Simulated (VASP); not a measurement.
# MgO (I4/mmm) in VASP: a series of runs, part 2 of 2

VASP 6.6.1.

### 3 Single point, LDA

This run uses another cell than the first one, of 8.62 Å³/atom.

INCAR

```
  PREC = Accurate
  ENCUT = 600
  EDIFF = 1E-6
  ISMEAR = 0
  SIGMA = 0.02
  LREAL = F
  LASPH = T
  NELM = 120
  ALGO = Normal
  ISIF = 2
  LWAVE = F
  LCHARG = F
  GGA = CA
  NBANDS = 16
  GGA_COMPAT = F
```

KPOINTS

```
regular mesh
0
Gamma
  8 8 6
```

POSCAR

```
MgO
1.0
    2.8525058686      0.0000000000      0.0000000000
    0.0000000000      2.8525058686      0.0000000000
    0.0000000000      0.0000000000      4.2387315246
Mg O
2 2
Direct
    0.0000000000      0.0000000000      0.0000000000
    0.5000000000      0.5000000000      0.5000000000
    0.5000000000      0.5000000000      0.0000000000
    0.0000000000      0.0000000000      0.5000000000
```

Potentials or basis: VASP PAW LDA potentials, release 64 (Mg, O).

The run is started by

```bash
$ cat potpaw_LDA.64/Mg/POTCAR potpaw_LDA.64/O/POTCAR > POTCAR
$ mpirun -np 1 vasp_std > vasp.out
```

It took 22 s on 1 thread of Intel Xeon Platinum 8259CL at 2.50GHz (Skylake/Cascade Lake), shared host; peak memory 0.16 GiB.

Results (log left out):

* Free energy: -26.8262 eV
* Pressure: 6.9 GPa
* Band gap on the k mesh: 5.40 eV

Stress tensor (GPa, compression positive):
```
11.39  0.00  0.00
 0.00 11.39  0.00
 0.00  0.00 -2.06
```

Levels at points of the mesh, in eV from the valence-band top:
```tsv
k point	band 5	band 6	band 7	band 8	band 9	band 10	band 11	band 12
(0.00, 0.00, 0.00)	-1.38	-0.08	-0.08	0.00	5.40	9.27	10.67	13.26
(0.50, 0.00, 0.00)	-2.29	-2.29	-0.75	-0.75	10.08	10.08	11.74	11.74
(0.50, 0.50, 0.00)	-1.77	-1.77	-1.46	-1.46	8.75	8.75	10.51	10.51
(0.00, 0.00, 0.50)	-0.79	-0.79	-0.79	-0.79	8.76	8.76	11.26	11.26
(0.50, 0.00, 0.50)	-0.89	-0.89	-0.76	-0.76	8.17	8.17	13.23	13.23
(0.50, 0.50, 0.50)	-3.36	-3.36	-1.85	-1.85	11.85	11.85	11.85	11.85
```

Caveat: the stress differs along the axes, from -2 to 11 GPa.

### 4 Single point, LDA

INCAR

```
PREC = Accurate ; ENCUT = 600
EDIFF = 1E-6 ; ISMEAR = 0
SIGMA = 0.02 ; LREAL = F
LASPH = T ; NELM = 120
ALGO = Normal ; ISIF = 2
LWAVE = F ; LCHARG = F
GGA = CA ; NBANDS = 16
GGA_COMPAT = F
```

KPOINTS is that of step 3.

Changes to POSCAR since step 3:

```diff
@@ -4,3 +4,3 @@
     0.0000000000      2.8525058686      0.0000000000
-    0.0000000000      0.0000000000      4.2387315246
+    0.0000000000      0.0000000000      4.3144182532
 Mg O
```

Potentials or basis: VASP PAW LDA potentials, release 64 (Mg, O).

The run is started by

```bash
$ cat potpaw_LDA.64/Mg/POTCAR potpaw_LDA.64/O/POTCAR > POTCAR
$ mpirun -np 1 vasp_std > vasp.out
```

OUTCAR:

```text
PREC = Accurate
   ENCUT = 600
   EDIFF = 1E-6
   ISMEAR = 0
   LREAL = F
   LASPH = T
   NELM = 120
   ISIF = 2
   GGA = CA

 ion  position               nearest neighbor table
   1  0.000  0.000  0.000-   3 2.02   3 2.02   3 2.02   3 2.02   4 2.16   4 2.16   2 2.95   2 2.95
                             2 2.95   2 2.95   2 2.95   2 2.95   2 2.95   2 2.95
   2  0.500  0.500  0.500-   4 2.02   4 2.02   4 2.02   4 2.02   3 2.16   3 2.16   1 2.95   1 2.95
                             1 2.95   1 2.95   1 2.95   1 2.95   1 2.95   1 2.95
   3  0.500  0.500  0.000-   1 2.02   1 2.02   1 2.02   1 2.02   2 2.16   2 2.16
   4  0.000  0.000  0.500-   2 2.02   2 2.02   2 2.02   2 2.02   1 2.16   1 2.16

  LATTYP: Found a simple tetragonal cell.
 ALAT       =     2.8525058686
 C/A-ratio  =     1.5125010962

  Lattice vectors:

 A1 = (   2.8525058686,   0.0000000000,   0.0000000000)
 A2 = (   0.0000000000,   2.8525058686,   0.0000000000)
 A3 = (   0.0000000000,   0.0000000000,   4.3144182532)

Analysis of symmetry for initial positions (statically):
=====================================================================
 Subroutine PRICEL returns following result:

  LATTYP: Found a body centered tetragonal cell.
[... 196 lines left out ...]
 fundamental gap:      5.1781348912
 Fermi energy:         3.5450357071

 k-point     1 :       0.0000    0.0000    0.0000
  band No.  band energies     occupation
      1     -13.9850      2.00000
      2     -12.3250      2.00000
      3      -1.2258      2.00000
      4       2.1096      2.00000
      5       2.1096      2.00000
      6       3.3212      2.00000
[... 433 lines left out ...]
      3      -0.8348      2.00000
      4      -0.8348      2.00000
      5       1.5917      2.00000
      6       1.5917      2.00000
[... 8 lines left out ...]
     15      21.2577      0.00000
     16      21.2577      0.00000

 [... further k-points ...]

------------------------ aborting loop because EDIFF is reached ----------------------------------------

  FORCE on cell =-STRESS in cart. coord.  units (eV):
  Direction    XX          YY          ZZ          XY          YZ          ZX
  --------------------------------------------------------------------------------------
  -------------------------------------------------------------------------------------
  Total        2.0925928      2.0925928     -1.4626368      0.0000000      0.0000000     -0.0000000
  in kB       95.5036521     95.5036521    -66.7531446      0.0000000      0.0000000     -0.0000000
  external PRESSURE =      41.4180532 kB  Pullay stress =       0.0000000 kB

 VOLUME and BASIS-vectors are now :
 -----------------------------------------------------------------------------
  energy-cutoff  :      600.00
  volume of cell :       35.11
      direct lattice vectors                 reciprocal lattice vectors
     2.852505869  0.000000000  0.000000000     0.350568954  0.000000000  0.000000000
     0.000000000  2.852505869  0.000000000     0.000000000  0.350568954  0.000000000
     0.000000000  0.000000000  4.314418253     0.000000000  0.000000000  0.231780959

 POSITION                                       TOTAL-FORCE (eV/Angst)
 -----------------------------------------------------------------------------------
      0.00000      0.00000      0.00000        -0.000000     -0.000000      0.000000
      1.42625      1.42625      2.15721        -0.000000     -0.000000      0.000000
      1.42625      1.42625      0.00000         0.000000      0.000000     -0.000000
      0.00000      0.00000      2.15721        -0.000000     -0.000000      0.000000
 -----------------------------------------------------------------------------------
    total drift:                                0.000000     -0.000000     -0.000000

  FREE ENERGIE OF THE ION-ELECTRON SYSTEM (eV)
  ---------------------------------------------------
  free  energy   TOTEN  =       -26.8108496553 eV

  energy  without entropy=      -26.8108496553  energy(sigma->0) =      -26.81084966
```

stdout:

```text
POSCAR found type information on POSCAR MgO
 POSCAR found :  2 types and       4 ions
 scaLAPACK will be used
 LDA part: xc-table for (Slater(with rela. corr.)+CA(PZ))
 , standard interpolation
 POSCAR, INCAR and KPOINTS ok, starting setup
 FFT: planning ... GRIDC
 FFT: planning ... GRID_SOFT
 FFT: planning ... GRID
 WAVECAR not read
 entering main loop
```

Wall time 20 s (1 thread of Intel Xeon Platinum 8259CL at 2.50GHz (Skylake/Cascade Lake), shared host); peak memory 0.16 GiB.

What came out:

| Property | Result |
| --- | --- |
| Free energy | -26.8108 eV |
| Pressure | 4.1 GPa |
| Band gap on the k mesh | 5.18 eV |

Stress tensor (GPa, compression positive):
```
 9.55  0.00  0.00
 0.00  9.55  0.00
 0.00  0.00 -6.68
```

Caveat: the stress differs along the axes, from -7 to 10 GPa.

### 5 Single point, LDA

This run uses another cell than the first one, of 8.62 Å³/atom.

INCAR

```
SYSTEM = MgO
PREC = Accurate
ENCUT = 600
EDIFF = 1E-6
ISMEAR = 0
SIGMA = 0.02
LREAL = .FALSE.
LASPH = .TRUE.
NELM = 120
ALGO = Normal
ISIF = 2
LWAVE = .FALSE.
LCHARG = .FALSE.
NBANDS = 16
GGA_COMPAT = .FALSE.
```

KPOINTS

```
regular mesh
0
G
  8 8 6
  0 0 0
```

Changes to POSCAR since step 4:

```diff
@@ -4,3 +4,3 @@
     0.0000000000      2.8525058686      0.0000000000
-    0.0000000000      0.0000000000      4.3144182532
+    0.0000000000      0.0000000000      4.2387315246
 Mg O
```

The run is started by

```bash
$ cat potpaw_LDA.64/Mg/POTCAR potpaw_LDA.64/O/POTCAR > POTCAR
$ mpirun -np 1 vasp_std > vasp.out
```

Wall time 18 s (1 thread of Intel Xeon Platinum 8259CL at 2.50GHz (Skylake/Cascade Lake), shared host); peak memory 0.16 GiB.

It converged, with:

```
Free energy            : -26.8262 eV
Pressure               : 6.9 GPa
Band gap on the k mesh : 5.40 eV
```

Stress tensor (GPa, compression positive):
```
11.39  0.00  0.00
 0.00 11.39  0.00
 0.00  0.00 -2.06
```

Levels at points of the mesh, in eV from the valence-band top:
```
           k point  band 6  band 7  band 8  band 9  band 10  band 11
(0.00, 0.00, 0.00)   -0.08   -0.08    0.00    5.40     9.27    10.67
(0.50, 0.00, 0.00)   -2.29   -0.75   -0.75   10.08    10.08    11.74
(0.50, 0.50, 0.00)   -1.77   -1.46   -1.46    8.75     8.75    10.51
(0.00, 0.00, 0.50)   -0.79   -0.79   -0.79    8.76     8.76    11.26
(0.50, 0.00, 0.50)   -0.89   -0.76   -0.76    8.17     8.17    13.23
(0.50, 0.50, 0.50)   -3.36   -1.85   -1.85   11.85    11.85    11.85
```

Caveat: the stress differs along the axes, from -2 to 11 GPa.

### 6 Summary

```tsv
cell	k mesh	smearing	gap on the mesh (eV)	pressure (GPa)
a = 2.853, b = 2.853, c = 4.314 Å, 4 atoms	6 × 6 × 4	gaussian 0.1 eV	5.18	4.1
a = 2.853, b = 2.853, c = 4.239 Å, 4 atoms	8 × 8 × 6	gaussian 0.02 eV	5.40	6.9
a = 2.853, b = 2.853, c = 4.314 Å, 4 atoms	8 × 8 × 6	gaussian 0.02 eV	5.18	4.1
```

Alike in all rows: task single point; level LDA; potentials or basis VASP PAW LDA potentials, release 64 (Mg, O); no spin polarisation; cutoff (eV) 600.

Caveats: the stress differs along the axes, from -7 to 10 GPa (at least some runs); the stress differs along the axes, from -2 to 11 GPa (at least some runs).

Total energies depend on the potentials used, so only differences within one code and one set of settings carry meaning.
